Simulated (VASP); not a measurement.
Here is a VASP 6.6.1 calculation.

File INCAR:

```
SYSTEM = AlRh
ALGO     = Normal         ! electronic algorithm
EDIFF    = 1E-6           ! SCF threshold, eV
ENCUT    = 500            ! plane-wave cutoff, eV
GGA      = CA             ! functional
GGA_COMPAT= .FALSE.      
ISIF     = 2              ! what is computed and relaxed
ISMEAR   = 1              ! smearing method
LASPH    = .TRUE.         ! aspherical terms in the spheres
LCHARG   = .FALSE.        ! write CHGCAR
LREAL    = .FALSE.        ! projectors in reciprocal space
LWAVE    = .FALSE.        ! write WAVECAR
NBANDS   = 16             ! bands
NELM     = 120            ! most SCF steps
PREC     = Accurate       ! precision mode
SIGMA    = 0.1            ! smearing width, eV
```

Contents of KPOINTS:

```
k-points
0
G
  7 7 7
  0 0 0
```

File POSCAR:

```
AlRh
1.0
    2.9773200000      0.0000000000      0.0000000000
    0.0000000000      2.9773200000      0.0000000000
    0.0000000000      0.0000000000      2.9773200000
Al Rh
1 1
Direct
    0.0281400000      0.0348000000      0.9868106374
    0.5135800000      0.4083200000      0.4864700000
```

Potentials or basis: VASP PAW LDA potentials, release 64 (Al, Rh_pv).

Launch:

```console
$ cat potpaw_LDA.64/Al/POTCAR potpaw_LDA.64/Rh_pv/POTCAR > POTCAR
$ mpirun -np 1 vasp_std > vasp.out
```

Q: Predict the band gap on the k mesh.

A: Zero (band 9 reaches 12.48 eV, above the bottom of band 10 at 11.20 eV).

Q: Estimate the largest force.

A: 2.354 eV/Å.

Q: Estimate the pressure.

A: 4.7 GPa.

Stress tensor (GPa, compression positive):
```
6.89 2.63 0.01
2.63 0.32 0.06
0.01 0.06 7.05
```

Caveat: forces of over 1 eV/Å act on the atoms, so gaps and moduli don't describe the material at rest.

Timing: the LDA single point behind this (2 atoms in its input) took 29 s of wall time on one MPI rank of Intel Xeon 6975P-C. The host was shared with other jobs, which can slow a run.
